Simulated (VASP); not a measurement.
GaAs, 16 atoms in the cell. The typed cell holds 16 atoms: a = 8.062 Å, b = 8.062 Å, c = 8.062 Å, α = 60.00°, β = 60.00°, γ = 60.00°. 

* Program: VASP 6.6.1
* Task: single point
* Functional: PBEsol
* Potentials or basis: VASP PAW PBE potentials, release 64 (Ga_d, As)
* Cutoff: 520 eV
* k mesh: 2 × 2 × 2
* Occupations: fermi-dirac, width 0.146 eV
* Spin: no spin polarisation
* Dipole correction: no
* Further INCAR settings: LREAL = Auto; ALGO = Normal; EDIFF = 1e-06; NBANDS = 86

Potentials or basis: VASP PAW PBE potentials, release 64 (Ga_d, As).

Launch:

```sh
$ cat potpaw_PBE.64/Ga_d/POTCAR potpaw_PBE.64/As/POTCAR > POTCAR
$ mpirun -np 1 vasp_std > vasp.out
```

Hardware: 1 thread of Intel(R) Xeon(R) 6975P-C (Granite Rapids) (shared host).

Question: How long does it take, and how much memory?

Answer: Run time: 4.5 min on 1 thread of Intel(R) Xeon(R) 6975P-C (Granite Rapids), with other jobs on the host, peak memory 0.54 GiB. Counts: scf iterations 16, k points 8.
